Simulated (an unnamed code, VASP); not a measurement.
## One calculation of ZrO2, two programs

File POSCAR:

```
ZrO2
1.0
    0.0000000000      2.7378000000      2.3322000000
    2.7378000000      0.0000000000      2.3322000000
    2.7378000000      2.7378000000      0.0000000000
Zr O
1 2
Direct
    0.0000000000      0.0000000000      0.0000000000
    0.2500000000      0.2500000000      0.2500000000
    0.7500000000      0.7500000000      0.7500000000
```

The input INCAR.step1:

```
SYSTEM = ZrO2
PREC = Accurate ; ENCUT = 520
ISMEAR = 0 ; SIGMA = 0.05
LREAL = .FALSE. ; LASPH = .TRUE.
NELM = 60 ; NBANDS = 19
GGA = PE ; ALGO = Normal
EDIFF = 1E-4 ; LWAVE = .TRUE.
LCHARG = .FALSE.
```

The input INCAR.step2:

```
SYSTEM = ZrO2
PREC = Accurate ; ENCUT = 520
EDIFF = 1E-6 ; ISMEAR = 0
SIGMA = 0.05 ; LREAL = .FALSE.
LASPH = .TRUE. ; NELM = 60
ALGO = Normal ; ISIF = 2
LWAVE = .FALSE. ; LCHARG = .TRUE.
METAGGA = R2SCAN ; LMIXTAU = .TRUE.
LELF = .TRUE. ; LVHAR = .TRUE.
NBANDS = 19 ; ISTART = 1
```

KPOINTS

```
Automatic mesh
0
G
  8 8 8
  0 0 0
```

Input for the unnamed code:

```yaml
crystal:
  lattice:
    - [0.0, 2.7378, 2.3322]
    - [2.7378, 0.0, 2.3322]
    - [2.7378, 2.7378, 0.0]
  atoms:
    - { symbol: Zr, position: [0.0, 0.0, 0.0] }
    - { symbol: O, position: [0.25, 0.25, 0.25] }
    - { symbol: O, position: [0.75, 0.75, 0.75] }
basis:
  ecutwfc: 500
kpoints:
  mp_grid: { grid: [8, 8, 8] }
hamiltonian:
  xc: r2scan
scf:
  occupations: { method: gaussian, width: 0.05 }
output:
  forces: true
  stress: true
  eigenvalues: true
  write_density: true
  write_potential: true
  elf: true
  volumetric_format: npy
```

Change from the starting cell: strain +0.080 along x and y, -0.080 along z, atoms carried along.

Alike in both runs: task single point; functional r2SCAN; k mesh 8 × 8 × 8; occupations gaussian, width 0.05 eV; no spin polarisation.

```csv
,VASP,unnamed code
version,VASP 6.6.1,unnamed code
potentials or method,"VASP PAW PBE potentials, release 64 (Zr_sv, O), cutoff 520 eV","scalar-relativistic, plane waves, PAW"
valence electrons in the cell,24,24
```

|  | VASP | unnamed code | unnamed code less VASP |
| --- | --- | --- | --- |
| gap on the k mesh at the Fermi level (eV) | 1.52 | 1.53 | +0.015 |
| least direct gap on the mesh (eV) | 1.85 | 1.87 | +0.015 |
| pressure (GPa) | -11.7 | -11.9 | -0.23 |
| traceless stress, the component that is largest in VASP (GPa) | 45.78 | 45.83 | +0.053 |

VASP's potentials were made for PBE, not for r2SCAN.

Time and hardware:

|  | unnamed code | VASP |
| --- | --- | --- |
| wall time | 4.3 s | not given |
| run on | 1 thread | 1 core |
| processor | Intel Xeon 6975P-C (Granite Rapids) | Intel Xeon 8259CL |
| launch command | `dft run input.yaml --threads 1 --pin off --max-ram 2560MiB --backend cpu --events-out ev --progress --plain --runs-dir out` | `mpirun -np 1 vasp_std > vasp.out` |

Each time is that of a single run on a shared host, so it is rough. A time includes anything else that the run computed. The unnamed code was a development build.
